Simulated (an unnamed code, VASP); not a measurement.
## Au: VASP beside the unnamed code

INCAR

```
SYSTEM = Au
PREC = Accurate ; ENCUT = 520
EDIFF = 1E-7 ; ISMEAR = 0
SIGMA = 0.15 ; LREAL = .False.
LASPH = .True. ; NELM = 100
ALGO = Fast ; ISIF = 2
LWAVE = .False. ; LCHARG = .True.
GGA = PS ; LELF = .True.
LVHAR = .True. ; NBANDS = 12
```

Contents of KPOINTS:

```
Automatic mesh
0
Gamma
  20 20 20
  0 0 0
```

The input POSCAR:

```
Au
1.0
   -1.6572690000      1.7442756225      1.6572690000
    1.6572690000     -1.7442756225      1.6572690000
    1.6572690000      1.7442756225     -1.6572690000
Au
1
Direct
    0.0000000000      0.0000000000      0.0000000000
```

Input for the unnamed code:

```yaml
crystal:
  lattice:
    - [-1.657269, 1.7442756225, 1.657269]
    - [1.657269, -1.7442756225, 1.657269]
    - [1.657269, 1.7442756225, -1.657269]
  atoms:
    - { symbol: Au, position: [0.0, 0.0, 0.0] }
basis:
  ecutwfc: 420
kpoints:
  mp_grid: { grid: [20, 20, 20] }
hamiltonian:
  xc: pbesol
scf:
  occupations: { method: gaussian, width: 0.15 }
output:
  forces: true
  stress: true
  eigenvalues: true
```

Change from the starting cell: strain +0.0525 x Voigt [0, 1, 0, 0, 0, 0], atoms carried along.

Alike in both runs: task single point; functional PBEsol; k mesh 20 × 20 × 20; occupations gaussian, width 0.15 eV; no spin polarisation.

|  | VASP | unnamed code |
| --- | --- | --- |
| version | VASP 6.6.1 | unnamed code |
| potentials or method | VASP PAW PBE potentials, release 64 (Au) | scalar-relativistic, plane waves, PAW |
| plane-wave cutoff (eV) | 520 | 420 |
| valence electrons in the cell | 11 | 19 |

The unnamed code gave:

| Property | Result |
| --- | --- |
| gap on the k mesh at the Fermi level (eV) | none |
| pressure (GPa) | -14.3 |
| traceless stress, the component that is largest in VASP (GPa) | 0.25 |

Problem. Which values does VASP return?

Solution. gap on the k mesh at the Fermi level (eV): none; pressure (GPa): -14.5; traceless stress, the component that is largest in VASP (GPa): 0.26.

VASP's potentials were made for PBE, not for PBEsol. A gap of «none» marks a metal or a gap that the smearing closes. VASP's potentials hold 11 valence electrons a cell and the unnamed code's 19, so a difference there can come from the potentials and not from the codes.

Spin-orbit coupling is off throughout.

Cost of the runs:

|  | VASP | unnamed code |
| --- | --- | --- |
| wall time | not given | 16 s |
| run on | 1 core | 1 thread |
| processor | Intel Xeon 6975P-C (Granite Rapids) | Intel Xeon at 2.5 GHz (Skylake/Cascade Lake) |
| launch command | `mpirun -np 1 vasp_std > vasp.out` | `dft run input.yaml --threads 1 --pin off --max-ram 2560MiB --backend cpu --events-out ev --progress --plain --runs-dir out` |

Each time is that of a single run on a host shared with other jobs, which can slow it. A run may also have computed things that aren't shown. The unnamed code was a development build. These times show the scale of the cost.
